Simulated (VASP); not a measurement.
# TaN (Cmc2_1) in VASP: further runs

Runs on TaN. Level: PBE. Tasks: single point.

Everything below comes from runs of VASP 6.6.1. Logs are shortened: lines on timing, memory, paths and dates and some standing lists are left out, and cuts for length are marked.

## 1. The cell of the first run

It takes space group Cmc2_1 (No. 36, orthorhombic). Conventional cell: a = 3.507 Å, b = 5.255 Å, c = 5.645 Å, α = 90.00°, β = 90.00°, γ = 90.00°. Within 2.4 Å of Ta (site symmetry m) lie 4 N at 1.83 to 2.20 Å. N (site symmetry m) has 4 Ta at 1.83 to 2.20 Å within 2.4 Å.

## 2. Single point, PBE

INCAR reads:

```
PREC = Accurate ; ENCUT = 520
EDIFF = 1E-7 ; ISMEAR = 0
SIGMA = 0.15 ; LREAL = False
LASPH = True ; NELM = 100
ALGO = Fast ; ISIF = 2
LWAVE = False ; LCHARG = False
GGA = PE ; NBANDS = 24
```

KPOINTS reads:

```
regular mesh
0
Gamma
  15 15 8
```

POSCAR reads:

```
TaN
1.0
    3.5065409906      0.0000000000      0.0000000000
   -1.7532704953      2.6273036568      0.0000000000
    0.0000000000      0.0000000000      5.6449359399
Ta N
2 2
Direct
    0.3333333333      0.6666666667      0.0304880884
    0.6666666667      0.3333333333      0.5304880884
    0.3333333333      0.6666666667      0.3545119116
    0.6666666667      0.3333333333      0.8545119116
```

Potentials or basis: VASP PAW PBE potentials, release 64 (Ta_pv, N).

Command:

```sh
$ cat potpaw_PBE.64/Ta_pv/POTCAR potpaw_PBE.64/N/POTCAR > POTCAR
$ mpirun -np 1 vasp_std > vasp.out
```

OUTCAR:

```text
PREC = Accurate
   ENCUT = 520
   EDIFF = 1E-7
   ISMEAR = 0
   LREAL = False
   LASPH = True
   NELM = 100
   ISIF = 2
   GGA = PE

 ion  position               nearest neighbor table
   1  0.333  0.667  0.030-   3 1.83   4 2.01   4 2.20   4 2.20   2 3.32   2 3.32   2 3.44   2 3.44
                             2 3.44   2 3.44
   2  0.667  0.333  0.530-   4 1.83   3 2.01   3 2.20   3 2.20   1 3.32   1 3.32   1 3.44   1 3.44
                             1 3.44   1 3.44
   3  0.333  0.667  0.355-   1 1.83   2 2.01   2 2.20   2 2.20
   4  0.667  0.333  0.855-   2 1.83   1 2.01   1 2.20   1 2.20

  Warning from LATTYP: Monoclinic adjustment (A1->A3, A2->A1, A3->A2)!
  LATTYP: Found a base centered orthorhombic cell.
 ALAT       =     3.5065409906
 B/A-ratio  =     1.4985158673
 C/A-ratio  =     1.6098303014

  Lattice vectors:

 A1 = (   1.7532704953,  -2.6273036568,   0.0000000000)
 A2 = (   1.7532704953,   2.6273036568,   0.0000000000)
 A3 = (   0.0000000000,   0.0000000000,   5.6449359399)

Analysis of symmetry for initial positions (statically):
=====================================================================
 Subroutine PRICEL returns:
 Original cell was already a primitive cell.

 Routine SETGRP: Setting up the symmetry group for a
 base centered orthorhombic supercell.

 Subroutine GETGRP returns: Found  4 space group operations
 (whereof  2 operations were pure point group operations)
 out of a pool of  8 trial point group operations.

The static configuration has the point symmetry C_1h.
 The point group associated with its full space group is C_2v.

Analysis of symmetry for dynamics (positions and initial velocities):
=====================================================================
 Subroutine PRICEL returns:
 Original cell was already a primitive cell.

 Routine SETGRP: Setting up the symmetry group for a
 base centered orthorhombic supercell.

 Subroutine GETGRP returns: Found  4 space group operations
 (whereof  2 operations were pure point group operations)
 out of a pool of  8 trial point group operations.

The dynamic configuration has the point symmetry C_1h.
 The point group associated with its full space group is C_2v.

 Subroutine INISYM returns: Found  4 space group operations
 (whereof  2 operations are pure point group operations),
 and found     1 'primitive' translations

----------------------------------------------------------------------------------------

                                     Primitive cell

  volume of cell :      52.0054

  direct lattice vectors                    reciprocal lattice vectors
     3.506540991  0.000000000  0.000000000     0.285181323  0.190309178  0.000000000
    -1.753270495  2.627303657  0.000000000     0.000000000  0.380618357  0.000000000
     0.000000000  0.000000000  5.644935940     0.000000000  0.000000000  0.177149929

  length of vectors
     3.506540991  3.158588599  5.644935940     0.342849778  0.380618357  0.177149929

  position of ions in fractional coordinates (direct lattice)
     0.333333333  0.666666667  0.030488088
     0.666666667  0.333333333  0.530488088
     0.333333333  0.666666667  0.354511912
     0.666666667  0.333333333  0.854511912

  ion indices of the primitive-cell ions
   primitive index   ion index
                 1           1
                 2           2
                 3           3
                 4           4

----------------------------------------------------------------------------------------

 KPOINTS: regular mesh

Automatic generation of k-mesh.
 Grid dimensions read from file:
 generate k-points for:   15   15    8

 Generating k-lattice:

  Cartesian coordinates                     Fractional coordinates (reciprocal lattice)
     0.019012088  0.012687279  0.000000000     0.066666667  0.000000000  0.000000000
     0.000000000  0.025374557  0.000000000     0.000000000  0.066666667  0.000000000
     0.000000000  0.000000000  0.022143741     0.000000000  0.000000000  0.125000000

  Length of vectors
     0.022856652  0.025374557  0.022143741

  Shift w.r.t. Gamma in fractional coordinates (k-lattice)
     0.000000000  0.000000000  0.000000000

 Subroutine IBZKPT returns following result:
 ===========================================

 Found    320 irreducible k-points:

 Following reciprocal coordinates:
            Coordinates               Weight
  0.000000  0.000000  0.000000      1.000000
  0.066667  0.000000  0.000000      4.000000
  0.133333  0.000000  0.000000      4.000000
  0.200000  0.000000  0.000000      4.000000
  0.266667  0.000000  0.000000      4.000000
  0.333333  0.000000  0.000000      4.000000
[... 16 lines left out ...]
  0.000000  0.133333  0.000000      2.000000
  0.066667  0.133333  0.000000      4.000000
 [... further k-points ...]
   k-points           NKPTS =    320   k-points in BZ     NKDIM =    320   number of bands    NBANDS=     24
   number of dos      NEDOS =    301   number of ions     NIONS =      4
   total plane-waves  NPLWV =  28224
   dimension x,y,z NGX =    28 NGY =   24 NGZ =   42
   dimension x,y,z NGXF=    56 NGYF=   48 NGZF=   84
   ions per type =               2   2
   NGX,Y,Z   is equivalent  to a cutoff of  13.27, 12.63, 12.37 a.u.
   NGXF,Y,Z  is equivalent  to a cutoff of  26.55, 25.26, 24.74 a.u.
 SYSTEM =  unknown system
   PREC   = accura    normal or accurate (medium, high low for compatibility)
   ISTART =      0    job   : 0-new  1-cont  2-samecut
   ICHARG =      2    charge: 1-file 2-atom 10-const
   ISPIN  =      1    spin polarized calculation?
   LNONCOLLINEAR =      F non collinear calculations
   LSORBIT =      F    spin-orbit coupling
   LASPH  =      T    aspherical Exc in radial PAW
   ENCUT  =  520.0 eV  38.22 Ry    6.18 a.u.   6.52  5.87 10.50*2*pi/ulx,y,z
   NELM   =    100;   NELMIN=  2; NELMDL= -5     # of ELM steps
   EDIFF  = 0.1E-06   stopping-criterion for ELM
   LREAL  =      F    real-space projection
   EDIFFG = 0.1E-05   stopping-criterion for IOM
   NSW    =      0    number of steps for IOM
   IBRION =     -1    ionic relax: 0-MD 1-quasi-New 2-CG
   NFREE  =      0    steps in history (QN), initial steepest desc. (CG)
   ISIF   =      2    stress and relaxation
   ISYM   =      2    0-nonsym 1-usesym 2-fastsym
   POTIM  = 0.5000    time-step for ionic-motion
   TEBEG  =    0.0;   TEEND  =   0.0 temperature during run
   PSTRESS=    0.0 pullay stress
   NELECT =      32.0000    total number of electrons
   NUPDOWN=      -1.0000    fix difference up-down
   EMIN   =  10.00;   EMAX   =-10.00  energy-range for DOS
   EFERMI =   0.00;   METHOD = LEGACY
   ISMEAR =     0;   SIGMA  =   0.15  broadening in eV -4-tet -1-fermi 0-gaus
   EFERMI_NEDOS =   21; number of points for ismear=-14 and -15
   IALGO  =     68    algorithm
   IMIX   =      4    mixing-type and parameters
     AMIX     =   0.40;   BMIX     =  1.00
     AMIX_MAG =   1.60;   BMIX_MAG =  1.00
  volume/ion in A,a.u.               =      13.00        87.74
  Fermi-wavevector in a.u.,A,eV,Ry     =   1.392437  2.631324 26.380059  1.938880
  Thomas-Fermi vector in A             =   2.516179
   LORBIT       =      0    0 simple, 1 ext, 2 COOP (PROOUT), +10 PAW based schemes
   GGA     = PE    functional components
   LHFCALC =     F    Hartree Fock is set to
   AEXX    =    0.0000 exact exchange contribution
   IVDW    =     0    specifies the selected vdW correction
   LEPSILON=     F    determine dielectric tensor
   LRPA    =     F    only Hartree local field effects (RPA)
 non-spin polarized calculation
 RMM-DIIS sequential band-by-band and
 Gauss-broadening in eV      SIGMA  =   0.15
  energy-cutoff  :      520.00
  volume of cell :       52.01
 maximum number of plane-waves:      1432
 NGX is ok and might be reduce to    28

 number of electron      32.0000002 magnetization

 Free energy of the ion-electron system (eV)
  ---------------------------------------------------
  ext. energy  EPLUGINS =         0.00000000
  ---------------------------------------------------
  free energy    TOTEN  =       -42.33374305 eV

  energy without entropy =      -42.32341980  energy(sigma->0) =      -42.32858142

 E-fermi :   6.5680     XC(G=0): -12.1143

 val. band max:        6.5609114202   @ k =   0.0000   0.0667   0.2500
 cond. band min:       6.5735252152   @ k =   0.1333   0.0000   0.5000
 fundamental gap:      0.0126137950
 Fermi energy:         6.5680203238

 k-point     1 :       0.0000    0.0000    0.0000
  band No.  band energies     occupation
      1     -29.1830      2.00000
      2     -28.6849      2.00000
      3     -28.4647      2.00000
      4     -28.4135      2.00000
      5     -28.4089      2.00000
      6     -28.3472      2.00000
[... 16 lines left out ...]
     23      11.5858      0.00000
     24      13.0989      0.00000

 k-point     2 :       0.0667    0.0000    0.0000
  band No.  band energies     occupation
      1     -29.1766      2.00000
      2     -28.6868      2.00000
      3     -28.4752      2.00000
      4     -28.4248      2.00000
      5     -28.4179      2.00000
      6     -28.3556      2.00000
[... 16 lines left out ...]
     23      11.8419      0.00000
     24      13.0560      0.00000

 k-point     3 :       0.1333    0.0000    0.0000
  band No.  band energies     occupation
      1     -29.1581      2.00000
      2     -28.6929      2.00000
      3     -28.5140      2.00000
      4     -28.4662      2.00000
      5     -28.4338      2.00000
      6     -28.3698      2.00000
[... 16 lines left out ...]
     23      12.4688      0.00000
     24      12.9209      0.00000
[... 514 lines left out ...]
 k-point    23 :       0.0000    0.1333    0.0000
  band No.  band energies     occupation
      1     -29.1493      2.00000
      2     -28.6928      2.00000
      3     -28.4967      2.00000
      4     -28.4885      2.00000
      5     -28.4359      2.00000
      6     -28.4318      2.00000
[... 16 lines left out ...]
     23      12.9103      0.00000
     24      13.3914      0.00000

 k-point    24 :       0.0667    0.1333    0.0000
  band No.  band energies     occupation
      1     -29.1278      2.00000
      2     -28.6997      2.00000
      3     -28.5523      2.00000
      4     -28.5232      2.00000
      5     -28.4737      2.00000
      6     -28.4310      2.00000
[... 16 lines left out ...]
     23      13.1396      0.00000
     24      13.4588      0.00000

 [... further k-points ...]

------------------------ aborting loop because EDIFF is reached ----------------------------------------

  FORCE on cell =-STRESS in cart. coord.  units (eV):
  Direction    XX          YY          ZZ          XY          YZ          ZX
  --------------------------------------------------------------------------------------
  -------------------------------------------------------------------------------------
  Total       -5.4435269      4.8898587     16.8696434      0.0000000      0.0000000      0.0000000
  in kB     -167.7037397    150.6463736    519.7186204      0.0000000      0.0000000      0.0000000
  external PRESSURE =     167.5537514 kB  Pullay stress =       0.0000000 kB

 VOLUME and BASIS-vectors are now :
 -----------------------------------------------------------------------------
  energy-cutoff  :      520.00
  volume of cell :       52.01
      direct lattice vectors                 reciprocal lattice vectors
     3.506540991  0.000000000  0.000000000     0.285181323  0.190309178  0.000000000
    -1.753270495  2.627303657  0.000000000     0.000000000  0.380618357  0.000000000
     0.000000000  0.000000000  5.644935940     0.000000000  0.000000000  0.177149929

 POSITION                                       TOTAL-FORCE (eV/Angst)
 -----------------------------------------------------------------------------------
     -0.00000      1.75154      0.17210        -0.000000     -1.660741     -3.172115
      1.75327      0.87577      2.99457         0.000000      1.660741     -3.172115
     -0.00000      1.75154      2.00120         0.000000     -1.262235      3.172115
      1.75327      0.87577      4.82367        -0.000000      1.262235      3.172115
 -----------------------------------------------------------------------------------
    total drift:                               -0.000000      0.000000     -0.000404

  FREE ENERGIE OF THE ION-ELECTRON SYSTEM (eV)
  ---------------------------------------------------
  free  energy   TOTEN  =       -42.3337430452 eV

  energy  without entropy=      -42.3234197952  energy(sigma->0) =      -42.32858142
```

Run time: 8.9 min. Hardware: 1 thread of Oxide Virtual Turin-like, shared host; peak memory 0.4 GiB.

Results:

```
Free energy            : -42.3337 eV
Pressure               : 16.8 GPa
Largest force          : 3.581 eV/Å
Band gap on the k mesh : zero (bands 16 and 17 overlap by 1.21 eV)
```

Forces on the atoms (eV/Å):
```
Ta   0.000 -1.661 -3.172
Ta   0.000  1.661 -3.172
N    0.000 -1.262  3.172
N    0.000  1.262  3.172
```

Stress tensor (GPa, compression positive):
```
-16.77   0.00   0.00
  0.00  15.06   0.00
  0.00   0.00  51.97
```

Levels at points of the mesh, in eV from the Fermi level:
```csv
k point,band 12,band 13,band 14,band 15,band 16,band 17,band 18,band 19,band 20,band 21
"(0.00, 0.00, 0.00)",-5.77,-5.25,-4.30,-1.02,-0.91,-0.80,0.60,1.46,2.49,2.74
"(0.00, 0.00, 0.50)",-5.82,-5.14,-5.14,0.41,0.41,0.50,0.50,1.65,1.65,4.12
```

Caveat: the cell differs from its parent crystal (strain +e along x and -e along y +0.0750, strain +e along z and -e/2 along x and y -0.0750); the stress differs along the axes, from -17 to 52 GPa; spin-orbit coupling is left out, which moves the levels of the heavy elements; forces of over 1 eV/Å act on the atoms, so gaps and moduli don't describe the material at rest.

## 3. Single point, PBE

INCAR reads:

```
SYSTEM = TaN
ALGO     = Fast           ! electronic algorithm
EDIFF    = 1E-7           ! SCF threshold, eV
ENCUT    = 520            ! plane-wave cutoff, eV
GGA      = PE             ! functional
ISIF     = 2              ! what is computed and relaxed
ISMEAR   = 0              ! smearing method
LASPH    = .TRUE.         ! aspherical terms in the spheres
LCHARG   = .TRUE.         ! write CHGCAR
LELF     = .TRUE.         ! ELF
LREAL    = .FALSE.        ! projectors in reciprocal space
LVHAR    = .TRUE.       
LWAVE    = .FALSE.        ! write WAVECAR
NBANDS   = 24             ! bands
NELM     = 60             ! most SCF steps
PREC     = Accurate       ! precision mode
SIGMA    = 0.15           ! smearing width, eV
```

KPOINTS reads:

```
k-points
0
G
  15 15 8
  0 0 0
```

Edit POSCAR of step 2 so:

```diff
@@ -2,4 +2,4 @@
 1.0
-    3.5065409906      0.0000000000      0.0000000000
-   -1.7532704953      2.6273036568      0.0000000000
+    3.0337489470      0.0000000000      0.0000000000
+   -1.5168744735      3.0367535773      0.0000000000
     0.0000000000      0.0000000000      5.6449359399
```

Potentials or basis: VASP PAW PBE potentials, release 64 (Ta_pv, N).

Command:

```sh
$ cat potpaw_PBE.64/Ta_pv/POTCAR potpaw_PBE.64/N/POTCAR > POTCAR
$ mpirun -np 1 vasp_std > vasp.out
```

Wall time 8.6 min (1 thread of Oxide Virtual Turin-like, shared host); peak memory 0.4 GiB.

Results (log left out):

- Free energy: -42.3580 eV
- Pressure: 16.7 GPa
- Largest force: 3.454 eV/Å
- Band gap on the k mesh: zero (bands 16 and 17 overlap by 0.96 eV)

Forces in eV/Å, atoms in the order of the input:
```
Ta   0.000  1.242 -3.223
Ta   0.000 -1.242 -3.223
N    0.000  1.008  3.223
N    0.000 -1.008  3.223
```

Stress tensor (GPa, compression positive):
```
 13.80   0.00   0.00
  0.00 -14.99   0.00
  0.00   0.00  51.19
```

Levels at points of the mesh, in eV from the Fermi level:
| k point | band 14 | band 15 | band 16 | band 17 | band 18 | band 19 |
| --- | --- | --- | --- | --- | --- | --- |
| (0.00, 0.00, 0.00) | -4.20 | -1.15 | -0.82 | -0.80 | 0.74 | 1.56 |
| (0.00, 0.00, 0.50) | -4.97 | 0.03 | 0.03 | 0.92 | 0.92 | 1.74 |

Caveat: the cell differs from its parent crystal (strain +e along x and -e along y -0.0750, strain +e along z and -e/2 along x and y -0.0750); the stress differs along the axes, from -15 to 51 GPa; spin-orbit coupling is left out, which moves the levels of the heavy elements; forces of over 1 eV/Å act on the atoms, so gaps and moduli don't describe the material at rest.

(Part 1 of 2 ends here.)
